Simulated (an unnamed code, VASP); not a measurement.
# Zr in VASP and in the unnamed code

POSCAR

```
Zr
1.0
    0.0000000000      2.2651142321      2.2651142321
    2.2651142321      0.0000000000      2.2651142321
    2.2651142321      2.2651142321      0.0000000000
Zr
1
Direct
    0.0000000000      0.0000000000      0.0000000000
```

Contents of INCAR.step1:

```
  PREC = Accurate
  ENCUT = 520
  ISMEAR = -1
  SIGMA = 0.05
  LREAL = F
  LASPH = T
  NELM = 150
  ISPIN = 2
  MAGMOM = 1
  LMAXMIX = 4
  NBANDS = 16
  GGA = PE
  ALGO = Normal
  EDIFF = 1E-4
  LWAVE = T
  LCHARG = F
```

INCAR.step2

```
  PREC = Accurate
  ENCUT = 520
  EDIFF = 1E-6
  ISMEAR = -1
  SIGMA = 0.05
  LREAL = F
  LASPH = T
  NELM = 150
  ALGO = Normal
  ISIF = 2
  LWAVE = F
  LCHARG = F
  ISPIN = 2
  MAGMOM = 1
  LORBIT = 11
  LMAXMIX = 4
  METAGGA = R2SCAN
  LMIXTAU = T
  NBANDS = 16
  ISTART = 1
```

Contents of KPOINTS:

```
regular mesh
0
Gamma
  20 20 20
```

Input for the unnamed code:

```yaml
crystal:
  lattice:
    - [0.0, 2.2651142321, 2.2651142321]
    - [2.2651142321, 0.0, 2.2651142321]
    - [2.2651142321, 2.2651142321, 0.0]
  atoms:
    - { symbol: Zr, position: [0.0, 0.0, 0.0], spin: 1.0 }
hamiltonian:
  xc: r2scan
  pseudopotentials:
    kind: paw
    paw:
      Zr: "pseudopotentials/Zr.paw"
basis:
  ecutwfc: 500
  fft_grid_basis: typed
kpoints:
  mp_grid: { grid: [20, 20, 20], shift: [0, 0, 0] }
magnetization:
  spin_polarized: true
scf:
  occupations: { method: fermi_dirac, width: 0.05 }
```

Alike in both runs: task single point; functional r2SCAN; k mesh 20 × 20 × 20; occupations fermi-dirac, width 0.05 eV; collinear spin.

|  | VASP | unnamed code |
| --- | --- | --- |
| version | VASP 6.6.1 | unnamed code |
| potentials or method | VASP PAW PBE potentials, release 64 (Zr_sv) | plane waves (500 eV) with PAW, scalar-relativistic |
| plane-wave cutoff (eV) | 520 | 500 |
| valence electrons in the cell | 12 | 12 |

|  | VASP | unnamed code | unnamed code less VASP |
| --- | --- | --- | --- |
| net moment per atom (μB) | 0.00 | 0.00 | 0.000 |

VASP's potentials were made for PBE, not for r2SCAN. With one functional, cell and mesh, what is left measures potentials, basis and numerics. The unnamed code's warnings: seeded moment not kept, stability check not made.

Time and hardware:

|  | VASP | unnamed code |
| --- | --- | --- |
| wall time | not given | 12 s |
| run on | 1 core | 2 threads |
| processor | Intel Xeon 8259CL | Arm Neoverse V1 |
| launch command | `mpirun -np 1 vasp_std > vasp.out` | `dft run input.yaml --threads 2 --pin off --max-ram 6144MiB --backend cpu --events-out ev --progress --plain --runs-dir out` |

Each run was timed once on a shared host, so it is rough. A run may also have computed things that aren't shown. The unnamed code was a development build. These times show the scale of the cost.
